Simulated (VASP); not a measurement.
Ta:

```
CELL_PARAMETERS angstrom
2.94000 0.00000 0.00000
-1.47000 2.54611 0.00000
0.00000 0.00000 4.80102
ATOMIC_POSITIONS crystal
Ta 0.33333 0.66667 0.25000
Ta 0.66667 0.33333 0.75000
```

This isn't the form of Ta at room conditions, which is bcc.

* Program: VASP 6.6.1
* Task: relaxation of cell and atoms
* Functional: PBEsol
* Potentials or basis: VASP PAW PBE potentials, release 64 (Ta_pv)
* Cutoff: 500 eV
* k mesh: 9 × 9 × 5
* Occupations: methfessel-paxton, width 0.05 eV
* Spin: no spin polarisation

At the start: pressure 2.0 GPa; volume 17.97 Å³/atom.

Q: Where does the relaxation end?

A: Over 11 steps the energy falls by 50.7 meV/atom and the volume is 18.15 Å³/atom (+1.0 %); space group P6_3/mmc (No. 194, to 0.1 Å) before and after.

Step by step:
```csv
step,energy change (eV),largest force (eV/Å),pressure (GPa),volume (Å³)
1,0.0000,0.0000,2.04,35.94
2,-0.0412,0.0000,-4.46,37.12
3,-0.0449,0.0000,-6.43,37.48
4,-0.0665,0.0000,-6.12,37.42
5,-0.0771,0.0000,-4.31,37.18
6,-0.0849,0.0000,-5.17,37.29
7,-0.0957,0.0000,-3.12,36.88
8,-0.1013,0.0000,-0.30,36.35
9,-0.1013,0.0000,-0.13,36.32
10,-0.1014,0.0000,-0.09,36.31
11,-0.1014,0.0000,0.00,36.30
```

Final structure:
```
Ta
1.0
     2.85195    0.00000    0.00000
    -1.42598    2.46986    0.00000
     0.00000    0.00000    5.15341
Ta
2
Direct
  0.33333 0.66667 0.25000
  0.66667 0.33333 0.75000
```

Caveat: the PAW data sets were made with another functional, which shifts forces and pressure a little.

Timing: the PBEsol cell relaxation behind this (2 atoms in its input) took 1.7 min of wall time on one MPI rank of Intel Xeon 8481C. Command: `mpirun -np 1 vasp_std > vasp.out`. The host was shared with other jobs.
